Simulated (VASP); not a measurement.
K16H (a cell with a defect), 17 atoms in the cell. The cell holds a defect, 17 atoms: a = 10.460 Å, b = 10.460 Å, c = 10.460 Å, α = 90.00°, β = 90.00°, γ = 90.00°. 

| Property | Result |
| --- | --- |
| Program | VASP 6.6.1 |
| Task | single point |
| Functional | PBEsol |
| Potentials or basis | VASP PAW PBE potentials, release 64 (K_sv, H) |
| Cutoff | 520 eV |
| k mesh | 2 × 2 × 2 |
| Occupations | gaussian, width 0.15 eV |
| Spin | no spin polarisation |
| Dipole correction | no |
| Further INCAR settings | LREAL = Auto; ALGO = Normal; EDIFF = 1e-07; NBANDS = 86 |

Potentials or basis: VASP PAW PBE potentials, release 64 (K_sv, H).

The run is started by

```console
$ cat potpaw_PBE.64/K_sv/POTCAR potpaw_PBE.64/H/POTCAR > POTCAR
$ mpirun -np 1 vasp_std > vasp.out
```

Hardware: 1 thread of Intel Xeon 8481C (shared host).

Problem. How long does it take, and how much memory?

Solution. It took 28 min on 1 thread of Intel Xeon 8481C, on a shared host, peak memory 1.2 GiB. Counts: scf iterations 16, k points 8.
